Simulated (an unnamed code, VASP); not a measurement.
# Two plane-wave programs on InSb

File INCAR:

```
SYSTEM = InSb
  PREC = Accurate
  ENCUT = 500
  EDIFF = 1E-6
  ISMEAR = 0
  SIGMA = 0.1
  LREAL = .FALSE.
  LASPH = .TRUE.
  NELM = 120
  ALGO = Normal
  ISIF = 2
  LWAVE = .FALSE.
  LCHARG = .FALSE.
  NBANDS = 16
  GGA_COMPAT = .FALSE.
```

Contents of KPOINTS:

```
Automatic mesh
0
G
  6 6 4
  0 0 0
```

Contents of POSCAR:

```
InSb
1.0
    3.0766560000      0.0000000000      0.0000000000
    0.0000000000      3.0766560000      0.0000000000
    0.0000000000      0.0000000000      6.2154700000
In Sb
1 1
Direct
    0.0000000000      0.0000000000      0.0000000000
    0.0000000000      0.0000000000      0.5000000000
```

Input for the unnamed code:

```yaml
crystal:
  lattice:
    - [3.076656, 0.0, 0.0]
    - [0.0, 3.076656, 0.0]
    - [0.0, 0.0, 6.21547]
  atoms:
    - { symbol: In, position: [0.0, 0.0, 0.0] }
    - { symbol: Sb, position: [0.0, 0.0, 0.5] }
basis:
  ecutwfc: 420
kpoints:
  mp_grid: { grid: [6, 6, 4] }
hamiltonian:
  xc: lda
  pseudopotentials: { kind: paw, paw: { folder: soft_1 } }
scf:
  occupations: { method: gaussian, width: 0.1 }
output:
  forces: true
  stress: true
  eigenvalues: true
```

Alike in both runs: task single point; functional LDA; k mesh 6 × 6 × 4; occupations gaussian, width 0.1 eV; no spin polarisation.

|  | VASP | unnamed code |
| --- | --- | --- |
| version | VASP 6.6.1 | unnamed code |
| potentials or method | VASP PAW LDA potentials, release 64 (In_d, Sb) | scalar-relativistic, plane waves, PAW |
| plane-wave cutoff (eV) | 500 | 420 |
| valence electrons in the cell | 18 | 28 |

The unnamed code gave:

* gap on the k mesh at the Fermi level (eV): none
* pressure (GPa): -3.2
* traceless stress, the component that is largest in VASP (GPa): 0.36

Task: Estimate VASP's values.

Result: gap on the k mesh at the Fermi level (eV): none; pressure (GPa): -3.1; traceless stress, the component that is largest in VASP (GPa): 0.31.

The unnamed code warns that its potentials were made for another functional, while VASP's fit it. LDA's correlation is that of Perdew and Zunger in VASP and of Perdew and Wang (1992) in the unnamed code. A gap of «none» marks a metal or a gap that the smearing closes. VASP's potentials hold 18 valence electrons a cell and the unnamed code's 28, so a difference there can come from the potentials and not from the codes.

Neither program's run includes spin-orbit coupling.

Run times:

|  | unnamed code | VASP |
| --- | --- | --- |
| wall time | 3.1 s | not given |
| run on | 1 thread | 1 core |
| processor | Arm Neoverse V1 | Intel Xeon 8259CL |
| launch command | `dft run input.yaml --threads 1 --pin off --max-ram 2048MiB --backend cpu --events-out ev --progress --plain --runs-dir out` | `mpirun -np 1 vasp_std > vasp.out` |

Each run was timed once on a host shared with other jobs, which can slow it. A run may also have computed things that aren't shown. The unnamed code was a development build.
